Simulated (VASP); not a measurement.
# In2Sb (P6_3/mmc) in VASP: settings compared

Aim: see how the results for In2Sb move with the level of theory and the settings. Levels: PBEsol, PBEsol+D3(BJ). Tasks: single point.

All numbers are computed with VASP 6.6.1; they aren't measurements. Logs are shortened: lines on timing, memory, paths and dates and some standing lists are left out, and cuts for length are marked.

## (1) The cell of the first run

The structure is hexagonal, space group P6_3/mmc (No. 194). The conventional cell has a = 5.380 Å, b = 5.380 Å, c = 6.723 Å, α = 90.00°, β = 90.00°, γ = 120.00°. Within 4.1 Å of In (site symmetry -6m2) lie 5 Sb at 3.11 to 3.36 Å and 6 In at 3.53 Å. In (site symmetry -3m) has 8 In at 3.36 to 3.53 Å and 6 Sb at 3.53 Å within 4.4 Å. Sb (site symmetry -6m2) has 11 In at 3.11 to 3.53 Å within 4.1 Å.

## (2) Single point, PBEsol

INCAR reads:

```
SYSTEM = In2Sb
ALGO     = Fast           ! electronic algorithm
EDIFF    = 1E-6           ! SCF threshold, eV
ENCUT    = 520            ! plane-wave cutoff, eV
GGA      = PS             ! functional
ISIF     = 2              ! what is computed and relaxed
ISMEAR   = 0              ! smearing method
LASPH    = .True.         ! aspherical terms in the spheres
LCHARG   = .False.        ! write CHGCAR
LREAL    = .False.        ! projectors in reciprocal space
LWAVE    = .False.        ! write WAVECAR
NBANDS   = 40             ! bands
NELM     = 80             ! most SCF steps
PREC     = Accurate       ! precision mode
SIGMA    = 0.1            ! smearing width, eV
```

KPOINTS reads:

```
k-points
0
Gamma
  6 6 4
  0 0 0
```

POSCAR reads:

```
In2Sb
1.0
    5.3799042018      0.0000000000      0.0000000000
   -2.6899521009      4.6591337087      0.0000000000
    0.0000000000      0.0000000000      6.7225520000
In Sb
4 2
Direct
    0.6666666700      0.3333333300      0.2500000000
    0.3333333300      0.6666666700      0.7500000000
    0.0000000000      0.0000000000      0.5000000000
    0.0000000000      0.0000000000      0.0000000000
    0.6666666700      0.3333333300      0.7500000000
    0.3333333300      0.6666666700      0.2500000000
```

Potentials or basis: VASP PAW PBE potentials, release 64 (In_d, Sb).

The run is started by

```sh
$ cat potpaw_PBE.64/In_d/POTCAR potpaw_PBE.64/Sb/POTCAR > POTCAR
$ mpirun -np 1 vasp_std > vasp.out
```

OUTCAR:

```text
SYSTEM = In2Sb
   EDIFF = 1E-6
   ENCUT = 520
   GGA = PS
   ISIF = 2
   ISMEAR = 0
   LASPH = .True.
   LREAL = .False.
   NELM = 80
   PREC = Accurate

 ion  position               nearest neighbor table
   1  0.667  0.333  0.250-   6 3.11   6 3.11   6 3.11   5 3.36   5 3.36   3 3.53   4 3.53   3 3.53
                             4 3.53   3 3.53   4 3.53
   2  0.333  0.667  0.750-   5 3.11   5 3.11   5 3.11   6 3.36   6 3.36   3 3.53   4 3.53   4 3.53
                             3 3.53   4 3.53   3 3.53
   3  0.000  0.000  0.500-   4 3.36   4 3.36   1 3.53   5 3.53   6 3.53   2 3.53   1 3.53   5 3.53
                             2 3.53   6 3.53   1 3.53   5 3.53   2 3.53   6 3.53
   4  0.000  0.000  0.000-   3 3.36   3 3.36   1 3.53   5 3.53   6 3.53   2 3.53   1 3.53   5 3.53
                             2 3.53   6 3.53   1 3.53   5 3.53   2 3.53   6 3.53
   5  0.667  0.333  0.750-   2 3.11   2 3.11   2 3.11   1 3.36   1 3.36   3 3.53   4 3.53   3 3.53
                             4 3.53   3 3.53   4 3.53
   6  0.333  0.667  0.250-   1 3.11   1 3.11   1 3.11   2 3.36   2 3.36   3 3.53   4 3.53   4 3.53
                             3 3.53   4 3.53   3 3.53

  LATTYP: Found a hexagonal cell.
 ALAT       =     5.3799042018
 C/A-ratio  =     1.2495672317

  Lattice vectors:

 A1 = (   5.3799042018,   0.0000000000,   0.0000000000)
 A2 = (  -2.6899521009,   4.6591337087,   0.0000000000)
 A3 = (   0.0000000000,   0.0000000000,   6.7225520000)

Analysis of symmetry for initial positions (statically):
=====================================================================
 Subroutine PRICEL returns:
 Original cell was already a primitive cell.

 Routine SETGRP: Setting up the symmetry group for a
 hexagonal supercell.

 Subroutine GETGRP returns: Found 24 space group operations
 (whereof 12 operations were pure point group operations)
 out of a pool of 24 trial point group operations.

The static configuration has the point symmetry D_3d.
 The point group associated with its full space group is D_6h.

Analysis of symmetry for dynamics (positions and initial velocities):
=====================================================================
 Subroutine PRICEL returns:
 Original cell was already a primitive cell.

 Routine SETGRP: Setting up the symmetry group for a
 hexagonal supercell.

 Subroutine GETGRP returns: Found 24 space group operations
 (whereof 12 operations were pure point group operations)
[... 107 lines left out ...]
   EDIFF  = 0.1E-05   stopping-criterion for ELM
   LREAL  =      F    real-space projection
   EDIFFG = 0.1E-04   stopping-criterion for IOM
   NSW    =      0    number of steps for IOM
   IBRION =     -1    ionic relax: 0-MD 1-quasi-New 2-CG
   NFREE  =      0    steps in history (QN), initial steepest desc. (CG)
   ISIF   =      2    stress and relaxation
   ISYM   =      2    0-nonsym 1-usesym 2-fastsym
   POTIM  = 0.5000    time-step for ionic-motion
   TEBEG  =    0.0;   TEEND  =   0.0 temperature during run
   PSTRESS=    0.0 pullay stress
   NELECT =      62.0000    total number of electrons
   NUPDOWN=      -1.0000    fix difference up-down
   EMIN   =  10.00;   EMAX   =-10.00  energy-range for DOS
   EFERMI =   0.00;   METHOD = LEGACY
   ISMEAR =     0;   SIGMA  =   0.10  broadening in eV -4-tet -1-fermi 0-gaus
   EFERMI_NEDOS =   21; number of points for ismear=-14 and -15
   IALGO  =     68    algorithm
   IMIX   =      4    mixing-type and parameters
     AMIX     =   0.40;   BMIX     =  1.00
     AMIX_MAG =   1.60;   BMIX_MAG =  1.00
  volume/ion in A,a.u.               =      28.08       189.52
  Fermi-wavevector in a.u.,A,eV,Ry     =   1.173097  2.216833 18.723762  1.376158
  Thomas-Fermi vector in A             =   2.309516
   LORBIT       =      0    0 simple, 1 ext, 2 COOP (PROOUT), +10 PAW based schemes
   GGA     = PS    functional components
   LHFCALC =     F    Hartree Fock is set to
   AEXX    =    0.0000 exact exchange contribution
   IVDW    =     0    specifies the selected vdW correction
   LEPSILON=     F    determine dielectric tensor
   LRPA    =     F    only Hartree local field effects (RPA)
 non-spin polarized calculation
 RMM-DIIS sequential band-by-band and
 Gauss-broadening in eV      SIGMA  =   0.10
  energy-cutoff  :      520.00
  volume of cell :      168.51
 maximum number of plane-waves:      4566
   NGX = 21   NGY = 21   NGZ = 25

 number of electron      62.0000005 magnetization

 Free energy of the ion-electron system (eV)
  ---------------------------------------------------
  ext. energy  EPLUGINS =         0.00000000
  ---------------------------------------------------
  free energy    TOTEN  =       -20.89783158 eV

  energy without entropy =      -20.87577446  energy(sigma->0) =      -20.88680302

 E-fermi :   6.9682     XC(G=0): -10.0781

 val. band max:        6.9486047102   @ k =   0.3333   0.1667   0.0000
 cond. band min:       6.9974331413   @ k =   0.3333   0.3333   0.0000
 fundamental gap:      0.0488284311
 Fermi energy:         6.9681692250

 k-point     1 :       0.0000    0.0000    0.0000
  band No.  band energies     occupation
      1      -7.6446      2.00000
      2      -7.6404      2.00000
      3      -7.6404      2.00000
      4      -7.5942      2.00000
      5      -7.5942      2.00000
      6      -7.5471      2.00000
[... 892 lines left out ...]
     39      12.2173      0.00000
     40      12.2175      0.00000

------------------------ aborting loop because EDIFF is reached ----------------------------------------

  FORCE on cell =-STRESS in cart. coord.  units (eV):
  Direction    XX          YY          ZZ          XY          YZ          ZX
  --------------------------------------------------------------------------------------
  -------------------------------------------------------------------------------------
  Total       -2.4041543     -2.4041543     -2.8686182      0.0000000      0.0000000      0.0000000
  in kB      -22.8590949    -22.8590949    -27.2752942      0.0000000      0.0000000      0.0000000
  external PRESSURE =     -24.3311613 kB  Pullay stress =       0.0000000 kB

 VOLUME and BASIS-vectors are now :
 -----------------------------------------------------------------------------
  energy-cutoff  :      520.00
  volume of cell :      168.51
      direct lattice vectors                 reciprocal lattice vectors
     5.379904202  0.000000000  0.000000000     0.185876916  0.107316087  0.000000000
    -2.689952101  4.659133709  0.000000000     0.000000000  0.214632175  0.000000000
     0.000000000  0.000000000  6.722552000     0.000000000  0.000000000  0.148753033

 POSITION                                       TOTAL-FORCE (eV/Angst)
 -----------------------------------------------------------------------------------
      2.68995      1.55304      1.68064        -0.000000     -0.000000      0.000000
     -0.00000      3.10609      5.04191         0.000000      0.000000      0.000000
      0.00000      0.00000      3.36128        -0.000000      0.000000      0.000000
      0.00000      0.00000      0.00000        -0.000000      0.000000      0.000000
      2.68995      1.55304      5.04191        -0.000000      0.000000      0.000000
     -0.00000      3.10609      1.68064         0.000000     -0.000000      0.000000
 -----------------------------------------------------------------------------------
    total drift:                               -0.000004      0.000002     -0.000000

  FREE ENERGIE OF THE ION-ELECTRON SYSTEM (eV)
  ---------------------------------------------------
  free  energy   TOTEN  =       -20.8978315832 eV

  energy  without entropy=      -20.8757744611  energy(sigma->0) =      -20.88680302
```

OSZICAR:

```text
N       E                     dE             d eps       ncg     rms          rms(c)
DAV:   1     0.583807111032E+03    0.58381E+03   -0.27771E+04  1680   0.182E+03
DAV:   2     0.416927008110E+02   -0.54211E+03   -0.52949E+03  1712   0.467E+02
DAV:   3    -0.182393530265E+02   -0.59932E+02   -0.58087E+02  1976   0.175E+02
DAV:   4    -0.209725657014E+02   -0.27332E+01   -0.27201E+01  2008   0.390E+01
DAV:   5    -0.211314682690E+02   -0.15890E+00   -0.15888E+00  2680   0.782E+00    0.466E+00
RMM:   6    -0.209262151565E+02    0.20525E+00   -0.39641E-01  1823   0.528E+00    0.254E+00
RMM:   7    -0.209007339635E+02    0.25481E-01   -0.14972E-01  1927   0.220E+00    0.668E-01
RMM:   8    -0.208969481116E+02    0.37859E-02   -0.23203E-02  2053   0.170E+00    0.124E-01
RMM:   9    -0.208975553976E+02   -0.60729E-03   -0.83387E-03  2352   0.568E-01    0.138E-01
RMM:  10    -0.208977532179E+02   -0.19782E-03   -0.28541E-03  2571   0.452E-01    0.124E-01
RMM:  11    -0.208978345942E+02   -0.81376E-04   -0.79694E-04  2804   0.149E-01    0.115E-01
RMM:  12    -0.208978530736E+02   -0.18479E-04   -0.45650E-04  1936   0.215E-01    0.276E-02
RMM:  13    -0.208978262498E+02    0.26824E-04   -0.71715E-05  2036   0.842E-02    0.517E-02
RMM:  14    -0.208978301330E+02   -0.38832E-05   -0.60402E-05  2451   0.445E-02    0.881E-03
RMM:  15    -0.208978313682E+02   -0.12352E-05   -0.12767E-05  2015   0.183E-02    0.163E-03
RMM:  16    -0.208978315832E+02   -0.21500E-06   -0.18579E-06  1063   0.119E-02
   1 F= -.20897832E+02 E0= -.20886803E+02  d E =-.220571E-01
```

Wall time 92 s (1 thread of AMD EPYC 9R45 (Zen 5), shared host); peak memory 0.3 GiB.

What came out:

```yaml
Free_energy: -20.8978 eV
Pressure: -2.4 GPa
Band_gap_on_the_k_mesh: zero (bands 31 and 32 overlap by 1.72 eV)
```

Caveat: the PAW data sets were made with another functional, which shifts forces and pressure a little; spin-orbit coupling is left out, which moves the levels of the heavy elements.

(Continued in part 2 of 2.)

The gap in the log of VASP goes by the Fermi energy; the results here count the filled bands.